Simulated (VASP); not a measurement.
**Te2Mo: single point with r2SCAN**

The system is Te2Mo, a slab with vacuum.

```
Te Mo
1.0
     3.66809    0.00000    0.00000
    -1.83405    3.17666    0.00000
     0.00000    0.00000   17.20837
Te Mo
2 1
Direct
  0.33333 0.66667 0.89804
  0.33333 0.66667 0.10196
  0.00000 0.00000 0.00000
```

This cell differs from its parent crystal: biaxial strain in the a-b plane: +3.0 %.

```json
{
 "Program": "VASP 6.6.1",
 "Task": "single point",
 "Functional": "r2SCAN",
 "Potentials or basis": "VASP PAW PBE potentials, release 64 (Te, Mo_sv)",
 "Cutoff": "520 eV",
 "k mesh": "12 × 12 × 2",
 "Occupations": "gaussian, width 0.02 eV",
 "Spin": "no spin polarisation",
 "Dipole correction": "no",
 "Further INCAR settings": "ALGO = Normal; EDIFF = 1e-07; NBANDS = 20"
}
```

```yaml
Largest_force: 0.004 eV/Å
Band_gap_on_the_k_mesh: 0.90 eV
```

Forces on the atoms (eV/Å):
```
Te   0.000  0.000 -0.004
Te   0.000  0.000  0.004
Mo   0.000  0.000  0.000
```

Levels at points of the mesh, in eV from the valence-band top:
```tsv
k point	band 9	band 10	band 11	band 12	band 13	band 14	band 15	band 16	band 17	band 18
(0.00, 0.00, 0.00)	-1.95	-1.33	-1.11	-1.11	-0.09	2.92	2.92	3.25	3.25	4.87
(0.50, 0.00, 0.00)	-3.38	-2.47	-1.40	-0.69	-0.60	1.30	1.67	3.50	3.77	4.34
(0.00, 0.00, 0.50)	-1.95	-1.33	-1.11	-1.11	-0.09	2.92	2.92	3.25	3.25	5.06
(0.50, 0.00, 0.50)	-3.38	-2.47	-1.40	-0.69	-0.60	1.30	1.67	3.50	3.77	4.34
```

Run time: 20 min on 1 thread of Intel(R) Xeon(R) Platinum 8259CL CPU @ 2.50GHz (Skylake/Cascade Lake), on a shared host, peak memory 0.44 GiB.

Caveat: the cell differs from its parent crystal (biaxial strain in the a-b plane: +3.0 %); there is no dipole correction, which matters where the two faces differ; the PAW data sets were made with another functional, which shifts forces and pressure a little; spin-orbit coupling is left out, which moves the levels of the heavy elements.
